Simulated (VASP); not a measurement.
# GePt (Pnma) in VASP: notebook

Runs on GePt. Level: PBE. Tasks: single point.

Program: VASP 6.6.1. These are calculated values, not measurements. Logs are shortened: lines on timing, memory, paths and dates and some standing lists are left out, and cuts for length are marked.

## Step 1: The cell of the first run

The structure is orthorhombic, space group Pnma (No. 62). Conventional cell: a = 5.719 Å, b = 3.697 Å, c = 6.084 Å, α = 90.00°, β = 90.00°, γ = 90.00°. Within 3.3 Å of Ge (site symmetry m) lie 6 Pt at 2.48 to 2.65 Å and 2 Ge at 3.02 Å. Within 3.3 Å of Pt (site symmetry m) lie 6 Ge at 2.48 to 2.65 Å and 4 Pt at 2.95 to 2.97 Å.

## Step 2: Single point, PBE

INCAR reads:

```
SYSTEM = GePt
  PREC = Accurate
  ENCUT = 520
  EDIFF = 1E-6
  ISMEAR = 0
  SIGMA = 0.1
  LREAL = .FALSE.
  LASPH = .TRUE.
  NELM = 100
  ALGO = Normal
  ISIF = 2
  LWAVE = .FALSE.
  LCHARG = .FALSE.
  GGA = PE
  NBANDS = 58
```

KPOINTS reads:

```
regular mesh
0
G
  4 6 4
  0 0 0
```

POSCAR reads:

```
GePt
1.0
    5.7190000000      0.0000000000      0.0000000000
    0.0000000000      3.6970000000      0.0000000000
    0.0000000000      0.0000000000      6.0840000000
Ge Pt
4 4
Direct
    0.1850000000      0.2500000000      0.5900000000
    0.3150000000      0.7500000000      0.0900000000
    0.6850000000      0.2500000000      0.9100000000
    0.8150000000      0.7500000000      0.4100000000
    0.9995000000      0.2500000000      0.1908000000
    0.5005000000      0.7500000000      0.6908000000
    0.4995000000      0.2500000000      0.3092000000
    0.0005000000      0.7500000000      0.8092000000
```

Potentials or basis: VASP PAW PBE potentials, release 64 (Ge_d, Pt).

Run with:

```
> cat potpaw_PBE.64/Ge_d/POTCAR potpaw_PBE.64/Pt/POTCAR > POTCAR
> mpirun -np 1 vasp_std > vasp.out
```

OUTCAR:

```text
SYSTEM = GePt
   PREC = Accurate
   ENCUT = 520
   EDIFF = 1E-6
   ISMEAR = 0
   LREAL = .FALSE.
   LASPH = .TRUE.
   NELM = 100
   ISIF = 2
   GGA = PE

 ion  position               nearest neighbor table
   1  0.185  0.250  0.590-   7 2.48   8 2.51   8 2.51   5 2.65   6 2.65   6 2.65
   2  0.315  0.750  0.090-   8 2.48   7 2.51   7 2.51   6 2.65   5 2.65   5 2.65
   3  0.685  0.250  0.910-   5 2.48   6 2.51   6 2.51   7 2.65   8 2.65   8 2.65
   4  0.815  0.750  0.410-   6 2.48   5 2.51   5 2.51   8 2.65   7 2.65   7 2.65
   5  0.999  0.250  0.191-   3 2.48   4 2.51   4 2.51   1 2.65   2 2.65   2 2.65   7 2.95   7 2.95
                             8 2.97   8 2.97
   6  0.501  0.750  0.691-   4 2.48   3 2.51   3 2.51   2 2.65   1 2.65   1 2.65   8 2.95   8 2.95
                             7 2.97   7 2.97
   7  0.499  0.250  0.309-   1 2.48   2 2.51   2 2.51   3 2.65   4 2.65   4 2.65   5 2.95   5 2.95
                             6 2.97   6 2.97
   8  0.001  0.750  0.809-   2 2.48   1 2.51   1 2.51   4 2.65   3 2.65   3 2.65   6 2.95   6 2.95
                             5 2.97   5 2.97

  LATTYP: Found a simple orthorhombic cell.
 ALAT       =     3.6970000000
 B/A-ratio  =     1.5469299432
 C/A-ratio  =     1.6456586421

  Lattice vectors:

 A1 = (   0.0000000000,  -3.6970000000,   0.0000000000)
 A2 = (   5.7190000000,   0.0000000000,   0.0000000000)
 A3 = (   0.0000000000,   0.0000000000,   6.0840000000)

Analysis of symmetry for initial positions (statically):
=====================================================================
 Subroutine PRICEL returns:
 Original cell was already a primitive cell.

 Routine SETGRP: Setting up the symmetry group for a
 simple orthorhombic supercell.

 Subroutine GETGRP returns: Found  8 space group operations
 (whereof  2 operations were pure point group operations)
 out of a pool of  8 trial point group operations.

The static configuration has the point symmetry S_2 .
 The point group associated with its full space group is D_2h.

Analysis of symmetry for dynamics (positions and initial velocities):
=====================================================================
 Subroutine PRICEL returns:
 Original cell was already a primitive cell.

 Routine SETGRP: Setting up the symmetry group for a
 simple orthorhombic supercell.

 Subroutine GETGRP returns: Found  8 space group operations
 (whereof  2 operations were pure point group operations)
 out of a pool of  8 trial point group operations.

The dynamic configuration has the point symmetry S_2 .
 The point group associated with its full space group is D_2h.

 Subroutine INISYM returns: Found  8 space group operations
 (whereof  2 operations are pure point group operations),
 and found     1 'primitive' translations

----------------------------------------------------------------------------------------

                                     Primitive cell

  volume of cell :     128.6349

  direct lattice vectors                    reciprocal lattice vectors
     5.719000000  0.000000000  0.000000000     0.174855744  0.000000000  0.000000000
     0.000000000  3.697000000  0.000000000     0.000000000  0.270489586  0.000000000
     0.000000000  0.000000000  6.084000000     0.000000000  0.000000000  0.164365549

  length of vectors
     5.719000000  3.697000000  6.084000000     0.174855744  0.270489586  0.164365549

  position of ions in fractional coordinates (direct lattice)
     0.185000000  0.250000000  0.590000000
     0.315000000  0.750000000  0.090000000
     0.685000000  0.250000000  0.910000000
     0.815000000  0.750000000  0.410000000
     0.999500000  0.250000000  0.190800000
     0.500500000  0.750000000  0.690800000
     0.499500000  0.250000000  0.309200000
     0.000500000  0.750000000  0.809200000

  ion indices of the primitive-cell ions
   primitive index   ion index
                 1           1
                 2           2
                 3           3
                 4           4
                 5           5
                 6           6
                 7           7
                 8           8

----------------------------------------------------------------------------------------

 KPOINTS: regular mesh

Automatic generation of k-mesh.
 Grid dimensions read from file:
 generate k-points for:    4    6    4

 Generating k-lattice:

  Cartesian coordinates                     Fractional coordinates (reciprocal lattice)
     0.043713936  0.000000000  0.000000000     0.250000000  0.000000000  0.000000000
     0.000000000  0.045081598  0.000000000     0.000000000  0.166666667  0.000000000
     0.000000000  0.000000000  0.041091387     0.000000000  0.000000000  0.250000000

  Length of vectors
     0.043713936  0.045081598  0.041091387

  Shift w.r.t. Gamma in fractional coordinates (k-lattice)
     0.000000000  0.000000000  0.000000000

 Subroutine IBZKPT returns following result:
 ===========================================

 Found     36 irreducible k-points:

 Following reciprocal coordinates:
            Coordinates               Weight
  0.000000  0.000000  0.000000      1.000000
  0.250000  0.000000  0.000000      2.000000
  0.500000  0.000000  0.000000      1.000000
  0.000000  0.166667  0.000000      2.000000
  0.250000  0.166667  0.000000      4.000000
  0.500000  0.166667  0.000000      2.000000
[... 16 lines left out ...]
  0.250000  0.500000  0.250000      4.000000
  0.500000  0.500000  0.250000      2.000000
 [... further k-points ...]
   k-points           NKPTS =     36   k-points in BZ     NKDIM =     36   number of bands    NBANDS=     58
   number of dos      NEDOS =    301   number of ions     NIONS =      8
   total plane-waves  NPLWV =  64512
   dimension x,y,z NGX =    48 NGY =   28 NGZ =   48
   dimension x,y,z NGXF=    96 NGYF=   56 NGZF=   96
   ions per type =               4   4
   NGX,Y,Z   is equivalent  to a cutoff of  13.95, 12.59, 13.12 a.u.
   NGXF,Y,Z  is equivalent  to a cutoff of  27.91, 25.18, 26.23 a.u.
 SYSTEM =  GePt
   PREC   = accura    normal or accurate (medium, high low for compatibility)
   ISTART =      0    job   : 0-new  1-cont  2-samecut
   ICHARG =      2    charge: 1-file 2-atom 10-const
   ISPIN  =      1    spin polarized calculation?
   LNONCOLLINEAR =      F non collinear calculations
   LSORBIT =      F    spin-orbit coupling
   LASPH  =      T    aspherical Exc in radial PAW
   ENCUT  =  520.0 eV  38.22 Ry    6.18 a.u.  10.63  6.87 11.31*2*pi/ulx,y,z
   NELM   =    100;   NELMIN=  2; NELMDL= -5     # of ELM steps
   EDIFF  = 0.1E-05   stopping-criterion for ELM
   LREAL  =      F    real-space projection
   EDIFFG = 0.1E-04   stopping-criterion for IOM
   NSW    =      0    number of steps for IOM
   IBRION =     -1    ionic relax: 0-MD 1-quasi-New 2-CG
   NFREE  =      0    steps in history (QN), initial steepest desc. (CG)
   ISIF   =      2    stress and relaxation
   ISYM   =      2    0-nonsym 1-usesym 2-fastsym
   POTIM  = 0.5000    time-step for ionic-motion
   TEBEG  =    0.0;   TEEND  =   0.0 temperature during run
   PSTRESS=    0.0 pullay stress
   NELECT =      96.0000    total number of electrons
   NUPDOWN=      -1.0000    fix difference up-down
   EMIN   =  10.00;   EMAX   =-10.00  energy-range for DOS
   EFERMI =   0.00;   METHOD = LEGACY
   ISMEAR =     0;   SIGMA  =   0.10  broadening in eV -4-tet -1-fermi 0-gaus
   EFERMI_NEDOS =   21; number of points for ismear=-14 and -15
   IALGO  =     38    algorithm
   IMIX   =      4    mixing-type and parameters
     AMIX     =   0.40;   BMIX     =  1.00
     AMIX_MAG =   1.60;   BMIX_MAG =  1.00
  volume/ion in A,a.u.               =      16.08       108.51
  Fermi-wavevector in a.u.,A,eV,Ry     =   1.484952  2.806152 30.001955  2.205082
  Thomas-Fermi vector in A             =   2.598424
   LORBIT       =      0    0 simple, 1 ext, 2 COOP (PROOUT), +10 PAW based schemes
   GGA     = PE    functional components
   LHFCALC =     F    Hartree Fock is set to
   AEXX    =    0.0000 exact exchange contribution
   IVDW    =     0    specifies the selected vdW correction
   LEPSILON=     F    determine dielectric tensor
   LRPA    =     F    only Hartree local field effects (RPA)
 non-spin polarized calculation
 Gauss-broadening in eV      SIGMA  =   0.10
  energy-cutoff  :      520.00
  volume of cell :      128.63
 maximum number of plane-waves:      3488
 NGX is ok and might be reduce to    48

 number of electron      96.0000034 magnetization

 Free energy of the ion-electron system (eV)
  ---------------------------------------------------
  ext. energy  EPLUGINS =         0.00000000
  ---------------------------------------------------
  free energy    TOTEN  =       -46.04398431 eV

  energy without entropy =      -46.03006553  energy(sigma->0) =      -46.03702492

 E-fermi :   9.8767     XC(G=0): -12.4878

 val. band max:        9.8713494494   @ k =   0.0000   0.0000   0.5000
 cond. band min:       9.9080105131   @ k =   0.0000   0.5000   0.2500
 fundamental gap:      0.0366610637
 Fermi energy:         9.8767271364

 k-point     1 :       0.0000    0.0000    0.0000
  band No.  band energies     occupation
      1     -15.3590      2.00000
      2     -15.3505      2.00000
      3     -15.3503      2.00000
      4     -15.3466      2.00000
      5     -15.3363      2.00000
      6     -15.3219      2.00000
[... 50 lines left out ...]
     57      15.1119      0.00000
     58      15.6895      0.00000

 k-point     2 :       0.2500    0.0000    0.0000
  band No.  band energies     occupation
      1     -15.3575      2.00000
      2     -15.3513      2.00000
      3     -15.3491      2.00000
      4     -15.3463      2.00000
      5     -15.3352      2.00000
      6     -15.3247      2.00000
[... 50 lines left out ...]
     57      14.9453      0.00000
     58      15.4884      0.00000
[... 1279 lines left out ...]
     57      15.8603      0.00000
     58      15.8806      0.00000

 k-point    24 :       0.5000    0.5000    0.2500
  band No.  band energies     occupation
      1     -15.3455      2.00000
      2     -15.3455      2.00000
      3     -15.3455      2.00000
      4     -15.3455      2.00000
      5     -15.3251      2.00000
      6     -15.3251      2.00000
[... 50 lines left out ...]
     57      15.1159      0.00000
     58      15.1159      0.00000

 [... further k-points ...]

------------------------ aborting loop because EDIFF is reached ----------------------------------------

  FORCE on cell =-STRESS in cart. coord.  units (eV):
  Direction    XX          YY          ZZ          XY          YZ          ZX
  --------------------------------------------------------------------------------------
  -------------------------------------------------------------------------------------
  Total        6.9675577      6.6048196      6.3323365      0.0000000      0.0000000      0.0000000
  in kB       86.7825499     82.2645626     78.8707220      0.0000000      0.0000000      0.0000000
  external PRESSURE =      82.6392782 kB  Pullay stress =       0.0000000 kB

 VOLUME and BASIS-vectors are now :
 -----------------------------------------------------------------------------
  energy-cutoff  :      520.00
  volume of cell :      128.63
      direct lattice vectors                 reciprocal lattice vectors
     5.719000000  0.000000000  0.000000000     0.174855744  0.000000000  0.000000000
     0.000000000  3.697000000  0.000000000     0.000000000  0.270489586  0.000000000
     0.000000000  0.000000000  6.084000000     0.000000000  0.000000000  0.164365549

 POSITION                                       TOTAL-FORCE (eV/Angst)
 -----------------------------------------------------------------------------------
      1.05802      0.92425      3.58956        -0.104015      0.000000     -0.088973
      1.80148      2.77275      0.54756         0.104015     -0.000000     -0.088973
      3.91752      0.92425      5.53644        -0.104015      0.000000      0.088973
      4.66098      2.77275      2.49444         0.104015      0.000000      0.088973
      5.71614      0.92425      1.16083         0.092642      0.000000     -0.023966
      2.86236      2.77275      4.20283        -0.092642      0.000000     -0.023966
      2.85664      0.92425      1.88117         0.092642      0.000000      0.023966
      0.00286      2.77275      4.92317        -0.092642     -0.000000      0.023966
 -----------------------------------------------------------------------------------
    total drift:                                0.000000      0.000000      0.000000

  FREE ENERGIE OF THE ION-ELECTRON SYSTEM (eV)
  ---------------------------------------------------
  free  energy   TOTEN  =       -46.0439843078 eV

  energy  without entropy=      -46.0300655263  energy(sigma->0) =      -46.03702492
```

It took 12 min on 1 thread of Intel Xeon 8259CL, shared host; peak memory 0.34 GiB.

Results:

- Free energy: -46.0440 eV
- Pressure: 8.3 GPa
- Largest force: 0.137 eV/Å
- Band gap on the k mesh: zero (bands 48 and 49 overlap by 1.15 eV)

Forces in eV/Å, atoms in the order of the input:
```
Ge  -0.104  0.000 -0.089
Ge   0.104  0.000 -0.089
Ge  -0.104  0.000  0.089
Ge   0.104  0.000  0.089
Pt   0.093  0.000 -0.024
Pt  -0.093  0.000 -0.024
Pt   0.093  0.000  0.024
Pt  -0.093  0.000  0.024
```

Caveat: the cell stands under pressure; spin-orbit coupling is left out, which moves the levels of the heavy elements.

## Step 3: Single point, PBE

INCAR reads:

```
SYSTEM = GePt
ALGO = Normal ; EDIFF = 1E-7
ENCUT = 520 ; GGA = PE
ISIF = 2 ; ISMEAR = 0
LASPH = .TRUE. ; LCHARG = .FALSE.
LREAL = .FALSE. ; LWAVE = .FALSE.
NBANDS = 58 ; NELM = 80
PREC = Accurate ; SIGMA = 0.1
```

KPOINTS reads:

```
k-points
0
G
  6 8 6
  0 0 0
```

POSCAR is that of step 2.

Potentials or basis: VASP PAW PBE potentials, release 64 (Ge_d, Pt).

Run with:

```
> cat potpaw_PBE.64/Ge_d/POTCAR potpaw_PBE.64/Pt/POTCAR > POTCAR
> mpirun -np 1 vasp_std > vasp.out
```

OUTCAR:

```text
SYSTEM = GePt
   EDIFF = 1E-7
   ENCUT = 520
   GGA = PE
   ISIF = 2
   ISMEAR = 0
   LASPH = .TRUE.
   LREAL = .FALSE.
   NELM = 80
   PREC = Accurate

 ion  position               nearest neighbor table
   1  0.185  0.250  0.590-   7 2.48   8 2.51   8 2.51   5 2.65   6 2.65   6 2.65
   2  0.315  0.750  0.090-   8 2.48   7 2.51   7 2.51   6 2.65   5 2.65   5 2.65
   3  0.685  0.250  0.910-   5 2.48   6 2.51   6 2.51   7 2.65   8 2.65   8 2.65
   4  0.815  0.750  0.410-   6 2.48   5 2.51   5 2.51   8 2.65   7 2.65   7 2.65
   5  0.999  0.250  0.191-   3 2.48   4 2.51   4 2.51   1 2.65   2 2.65   2 2.65   7 2.95   7 2.95
                             8 2.97   8 2.97
   6  0.501  0.750  0.691-   4 2.48   3 2.51   3 2.51   2 2.65   1 2.65   1 2.65   8 2.95   8 2.95
                             7 2.97   7 2.97
   7  0.499  0.250  0.309-   1 2.48   2 2.51   2 2.51   3 2.65   4 2.65   4 2.65   5 2.95   5 2.95
                             6 2.97   6 2.97
   8  0.001  0.750  0.809-   2 2.48   1 2.51   1 2.51   4 2.65   3 2.65   3 2.65   6 2.95   6 2.95
                             5 2.97   5 2.97

  LATTYP: Found a simple orthorhombic cell.
 ALAT       =     3.6970000000
 B/A-ratio  =     1.5469299432
 C/A-ratio  =     1.6456586421

  Lattice vectors:

 A1 = (   0.0000000000,  -3.6970000000,   0.0000000000)
[... 203 lines left out ...]
      3     -15.3473      2.00000
      4     -15.3434      2.00000
      5     -15.3339      2.00000
      6     -15.3192      2.00000
[... 1453 lines left out ...]
     57      14.4646      0.00000
     58      14.4646      0.00000

 [... further k-points ...]

------------------------ aborting loop because EDIFF is reached ----------------------------------------

  FORCE on cell =-STRESS in cart. coord.  units (eV):
  Direction    XX          YY          ZZ          XY          YZ          ZX
  --------------------------------------------------------------------------------------
  -------------------------------------------------------------------------------------
  Total        6.8292336      6.8082367      6.3797031     -0.0000000      0.0000000      0.0000000
  in kB       85.0596903     84.7981692     79.4606841     -0.0000000      0.0000000      0.0000000
  external PRESSURE =      83.1061812 kB  Pullay stress =       0.0000000 kB

 VOLUME and BASIS-vectors are now :
 -----------------------------------------------------------------------------
  energy-cutoff  :      520.00
  volume of cell :      128.63
      direct lattice vectors                 reciprocal lattice vectors
     5.719000000  0.000000000  0.000000000     0.174855744  0.000000000  0.000000000
     0.000000000  3.697000000  0.000000000     0.000000000  0.270489586  0.000000000
     0.000000000  0.000000000  6.084000000     0.000000000  0.000000000  0.164365549

 POSITION                                       TOTAL-FORCE (eV/Angst)
 -----------------------------------------------------------------------------------
      1.05802      0.92425      3.58956        -0.062888      0.000000     -0.078029
      1.80148      2.77275      0.54756         0.062888     -0.000000     -0.078029
      3.91752      0.92425      5.53644        -0.062888      0.000000      0.078029
      4.66098      2.77275      2.49444         0.062888      0.000000      0.078029
      5.71614      0.92425      1.16083         0.076408      0.000000     -0.018049
      2.86236      2.77275      4.20283        -0.076408      0.000000     -0.018049
      2.85664      0.92425      1.88117         0.076408     -0.000000      0.018049
      0.00286      2.77275      4.92317        -0.076408      0.000000      0.018049
 -----------------------------------------------------------------------------------
    total drift:                                0.000000      0.000000      0.000000

  FREE ENERGIE OF THE ION-ELECTRON SYSTEM (eV)
  ---------------------------------------------------
  free  energy   TOTEN  =       -46.0153997065 eV

  energy  without entropy=      -46.0016106316  energy(sigma->0) =      -46.00850517
```

stdout:

```text
POSCAR found type information on POSCAR GePt
 POSCAR found :  2 types and       8 ions
 scaLAPACK will be used
 LDA part: xc-table for (Slater+PW92), standard interpolation
 POSCAR, INCAR and KPOINTS ok, starting setup
 FFT: planning ... GRIDC
 FFT: planning ... GRID_SOFT
 FFT: planning ... GRID
 WAVECAR not read
 entering main loop
```

It took 22 min on 1 thread of Intel Xeon 8259CL, shared host; peak memory 0.53 GiB.

What came out:

```
Free energy            : -46.0154 eV
Pressure               : 8.3 GPa
Largest force          : 0.100 eV/Å
Band gap on the k mesh : zero (bands 48 and 49 overlap by 1.52 eV)
```

Forces in eV/Å, atoms in the order of the input:
```
Ge  -0.063  0.000 -0.078
Ge   0.063  0.000 -0.078
Ge  -0.063  0.000  0.078
Ge   0.063  0.000  0.078
Pt   0.076  0.000 -0.018
Pt  -0.076  0.000 -0.018
Pt   0.076  0.000  0.018
Pt  -0.076  0.000  0.018
```

Caveat: the cell stands under pressure; spin-orbit coupling is left out, which moves the levels of the heavy elements.

The gap in the log of VASP goes by the Fermi energy; the results here count the filled bands.